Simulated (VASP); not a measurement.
# In (P6_3/mmc) in VASP: single point with r2SCAN

Aim: the single point of In with r2SCAN.

Program: VASP 6.6.1. These are calculated values, not measurements. Logs are shortened: lines on timing, memory, paths and dates and some standing lists are left out, and cuts for length are marked.

### Step 1. The cell of the first run

The structure is hexagonal, space group P6_3/mmc (No. 194). Conventional cell: a = 3.347 Å, b = 3.347 Å, c = 10.841 Å, α = 90.00°, β = 90.00°, γ = 120.00°. In (site symmetry -3m) has 12 In at 3.33 to 3.35 Å within 4.4 Å. Within 4.4 Å of In (site symmetry -6m2) lie 12 In at 3.33 to 3.35 Å.

This isn't the form of In at room conditions, which is tetragonal.

### Step 2. Single point, r2SCAN

POSCAR reads:

```
In
1.0
    3.3467064030      0.0000000000      0.0000000000
   -1.6733532015      2.8983327640      0.0000000000
    0.0000000000      0.0000000000     10.8414386528
In
4
Direct
    1.0000000000      0.0000000000      1.0000000000
    1.0000000000      0.0000000000      0.5000000000
    0.3333333333      0.6666666667      0.2500000000
    0.6666666667      0.3333333333      0.7500000000
```

INCAR.step1 reads:

```
PREC = Accurate
ENCUT = 520
ISMEAR = -1
SIGMA = 0.1
LREAL = False
LASPH = True
NELM = 100
NBANDS = 34
GGA = PE
ALGO = Normal
EDIFF = 1E-4
LWAVE = True
LCHARG = False
```

INCAR.step2 reads:

```
PREC = Accurate
ENCUT = 520
EDIFF = 1E-6
ISMEAR = -1
SIGMA = 0.1
LREAL = False
LASPH = True
NELM = 100
ALGO = Normal
ISIF = 2
LWAVE = False
LCHARG = False
METAGGA = R2SCAN
LMIXTAU = True
NBANDS = 34
ISTART = 1
```

KPOINTS reads:

```
Automatic mesh
0
Gamma
  14 14 4
```

Potentials or basis: VASP PAW PBE potentials, release 64 (In_d).

Started as:

```console
$ cat potpaw_PBE.64/In_d/POTCAR > POTCAR
$ cp INCAR.step1 INCAR
$ mpirun -np 1 vasp_std > vasp.out
$ cp INCAR.step2 INCAR
$ mpirun -np 1 vasp_std > vasp.out
```

OUTCAR:

```text
PREC = Accurate
   ENCUT = 520
   EDIFF = 1E-6
   ISMEAR = -1
   LREAL = False
   LASPH = True
   NELM = 100
   ISIF = 2
   METAGGA = R2SCAN
   ISTART = 1

 ion  position               nearest neighbor table
   1  0.000  0.000  0.000-   3 3.33   4 3.33   3 3.33   4 3.33   4 3.33   3 3.33
   2  0.000  0.000  0.500-   3 3.33   4 3.33   3 3.33   4 3.33   4 3.33   3 3.33
   3  0.333  0.667  0.250-   1 3.33   2 3.33   1 3.33   2 3.33   1 3.33   2 3.33
   4  0.667  0.333  0.750-   1 3.33   2 3.33   1 3.33   2 3.33   1 3.33   2 3.33

  LATTYP: Found a hexagonal cell.
 ALAT       =     3.3467064030
 C/A-ratio  =     3.2394352379

  Lattice vectors:

 A1 = (   3.3467064030,   0.0000000000,   0.0000000000)
 A2 = (  -1.6733532015,   2.8983327640,   0.0000000000)
 A3 = (   0.0000000000,   0.0000000000,  10.8414386528)

Analysis of symmetry for initial positions (statically):
=====================================================================
 Subroutine PRICEL returns:
 Original cell was already a primitive cell.

 Routine SETGRP: Setting up the symmetry group for a
 hexagonal supercell.

 Subroutine GETGRP returns: Found 24 space group operations
 (whereof 12 operations were pure point group operations)
 out of a pool of 24 trial point group operations.

The static configuration has the point symmetry D_3d.
 The point group associated with its full space group is D_6h.

Analysis of symmetry for dynamics (positions and initial velocities):
=====================================================================
 Subroutine PRICEL returns:
 Original cell was already a primitive cell.

 Routine SETGRP: Setting up the symmetry group for a
 hexagonal supercell.

 Subroutine GETGRP returns: Found 24 space group operations
 (whereof 12 operations were pure point group operations)
 out of a pool of 24 trial point group operations.

The dynamic configuration has the point symmetry D_3d.
 The point group associated with its full space group is D_6h.

 Subroutine INISYM returns: Found 24 space group operations
 (whereof 12 operations are pure point group operations),
 and found     1 'primitive' translations

----------------------------------------------------------------------------------------

                                     Primitive cell

  volume of cell :     105.1605

[... 84 lines left out ...]
   ISTART =      1    job   : 0-new  1-cont  2-samecut
   ICHARG =      0    charge: 1-file 2-atom 10-const
   ISPIN  =      1    spin polarized calculation?
   LNONCOLLINEAR =      F non collinear calculations
   LSORBIT =      F    spin-orbit coupling
   LASPH  =      T    aspherical Exc in radial PAW
   ENCUT  =  520.0 eV  38.22 Ry    6.18 a.u.   6.22  6.22 20.16*2*pi/ulx,y,z
   NELM   =    100;   NELMIN=  2; NELMDL=  0     # of ELM steps
   EDIFF  = 0.1E-05   stopping-criterion for ELM
   LREAL  =      F    real-space projection
   EDIFFG = 0.1E-04   stopping-criterion for IOM
   NSW    =      0    number of steps for IOM
   IBRION =     -1    ionic relax: 0-MD 1-quasi-New 2-CG
   NFREE  =      0    steps in history (QN), initial steepest desc. (CG)
   ISIF   =      2    stress and relaxation
   ISYM   =      2    0-nonsym 1-usesym 2-fastsym
   POTIM  = 0.5000    time-step for ionic-motion
   TEBEG  =    0.0;   TEEND  =   0.0 temperature during run
   PSTRESS=    0.0 pullay stress
   NELECT =      52.0000    total number of electrons
   NUPDOWN=      -1.0000    fix difference up-down
   EMIN   =  10.00;   EMAX   =-10.00  energy-range for DOS
   EFERMI =   0.00;   METHOD = LEGACY
   ISMEAR =    -1;   SIGMA  =   0.10  broadening in eV -4-tet -1-fermi 0-gaus
   EFERMI_NEDOS =   21; number of points for ismear=-14 and -15
   IALGO  =     38    algorithm
   IMIX   =      4    mixing-type and parameters
     AMIX     =   0.40;   BMIX     =  1.00
     AMIX_MAG =   1.60;   BMIX_MAG =  1.00
  volume/ion in A,a.u.               =      26.29       177.41
  Fermi-wavevector in a.u.,A,eV,Ry     =   1.294568  2.446380 22.802106  1.675907
  Thomas-Fermi vector in A             =   2.426143
   LORBIT       =      0    0 simple, 1 ext, 2 COOP (PROOUT), +10 PAW based schemes
   METAGGA = R2SCAN    functional components
   LHFCALC =     F    Hartree Fock is set to
   AEXX    =    0.0000 exact exchange contribution
   IVDW    =     0    specifies the selected vdW correction
   LEPSILON=     F    determine dielectric tensor
   LRPA    =     F    only Hartree local field effects (RPA)
 non-spin polarized calculation
  energy-cutoff  :      520.00
  volume of cell :      105.16
 maximum number of plane-waves:      2884
 NGX is ok and might be reduce to    28

 number of electron      51.9999979 magnetization

 Free energy of the ion-electron system (eV)
  ---------------------------------------------------
  ext. energy  EPLUGINS =         0.00000000
  ---------------------------------------------------
  free energy    TOTEN  =       -90.29252836 eV

  energy without entropy =      -90.23512504  energy(sigma->0) =      -90.26382670

 E-fermi :   7.4456     XC(G=0): -11.0535

 val. band max:        7.3947192514   @ k =   0.2857   0.2143   0.2500
 cond. band min:       7.4678267914   @ k =   0.2857   0.0714   0.5000
 fundamental gap:      0.0731075400
 Fermi energy:         7.4456419103

 k-point     1 :       0.0000    0.0000    0.0000
  band No.  band energies     occupation
      1      -7.8685      2.00000
      2      -7.8242      2.00000
      3      -7.8084      2.00000
      4      -7.7953      2.00000
      5      -7.7953      2.00000
      6      -7.7851      2.00000
[... 877 lines left out ...]
     33      10.6921      0.00000
     34      11.2763      0.00000

 [... further k-points ...]
[... 5 lines left out ...]
  --------------------------------------------------------------------------------------
  -------------------------------------------------------------------------------------
  Total       -0.2394707     -0.2394707      0.2224309      0.0000000     -0.0000000      0.0000000
  in kB       -3.6484647     -3.6484647      3.3888552      0.0000000     -0.0000000      0.0000000
  external PRESSURE =      -1.3026914 kB  Pullay stress =       0.0000000 kB

 VOLUME and BASIS-vectors are now :
 -----------------------------------------------------------------------------
  energy-cutoff  :      520.00
  volume of cell :      105.16
      direct lattice vectors                 reciprocal lattice vectors
     3.346706403  0.000000000  0.000000000     0.298801233  0.172512972  0.000000000
    -1.673353202  2.898332764  0.000000000     0.000000000  0.345025945  0.000000000
     0.000000000  0.000000000 10.841438653     0.000000000  0.000000000  0.092238681

 POSITION                                       TOTAL-FORCE (eV/Angst)
 -----------------------------------------------------------------------------------
      0.00000      0.00000      0.00000        -0.000000      0.000000      0.000000
      0.00000      0.00000      5.42072        -0.000000      0.000000      0.000000
     -0.00000      1.93222      2.71036         0.000000     -0.000000     -0.000000
      1.67335      0.96611      8.13108        -0.000000      0.000000      0.000000
 -----------------------------------------------------------------------------------
    total drift:                                0.000000     -0.000000      0.000000

  FREE ENERGIE OF THE ION-ELECTRON SYSTEM (eV)
  ---------------------------------------------------
  free  energy   TOTEN  =       -90.2925283576 eV

  energy  without entropy=      -90.2351250373  energy(sigma->0) =      -90.26382670
```

OSZICAR.step1:

```text
N       E                     dE             d eps       ncg     rms          rms(c)
DAV:   1     0.504908515579E+03    0.50491E+03   -0.24931E+04  4896   0.214E+03
DAV:   2     0.414122784737E+02   -0.46350E+03   -0.45579E+03  4898   0.485E+02
DAV:   3    -0.819053481475E+01   -0.49603E+02   -0.49000E+02  5588   0.182E+02
DAV:   4    -0.102306262985E+02   -0.20401E+01   -0.20338E+01  5828   0.411E+01
DAV:   5    -0.103360883147E+02   -0.10546E+00   -0.10545E+00  7960   0.706E+00    0.457E+00
DAV:   6    -0.102460655470E+02    0.90023E-01   -0.18203E-01  6470   0.557E+00    0.222E+00
DAV:   7    -0.102283905466E+02    0.17675E-01   -0.60334E-02  6512   0.291E+00    0.455E-01
DAV:   8    -0.102273612458E+02    0.10293E-02   -0.54648E-03  5686   0.884E-01    0.478E-02
DAV:   9    -0.102273862620E+02   -0.25016E-04   -0.17577E-04  3388   0.196E-01
   1 F= -.10227386E+02 E0= -.10196853E+02  d E =-.610675E-01
```

It took 19 min on 1 thread of Intel Xeon (Emerald Rapids), shared host; peak memory 0.38 GiB.

Results:

```
Free energy            : -90.2925 eV
Pressure               : -0.1 GPa
Band gap on the k mesh : zero (bands 26 and 27 overlap by 5.15 eV)
```

Levels at points of the mesh, in eV from the Fermi level:
| k point | band 24 | band 25 | band 26 | band 27 | band 28 | band 29 |
| --- | --- | --- | --- | --- | --- | --- |
| (0.00, 0.00, 0.00) | -4.40 | -3.55 | 3.41 | 3.42 | 8.68 | 8.68 |
| (0.50, 0.00, 0.00) | -3.27 | -3.11 | -3.01 | 0.39 | 0.45 | 1.41 |
| (0.00, 0.00, 0.50) | -6.66 | -0.58 | -0.58 | 7.90 | 7.90 | 8.96 |
| (0.50, 0.00, 0.50) | -4.12 | -1.70 | -1.70 | -1.21 | -1.21 | 3.69 |

Caveat: the PAW data sets were made with another functional, which shifts forces and pressure a little; spin-orbit coupling is left out, which moves the levels of the heavy elements.

The gap in the log of VASP goes by the Fermi energy; the results here count the filled bands.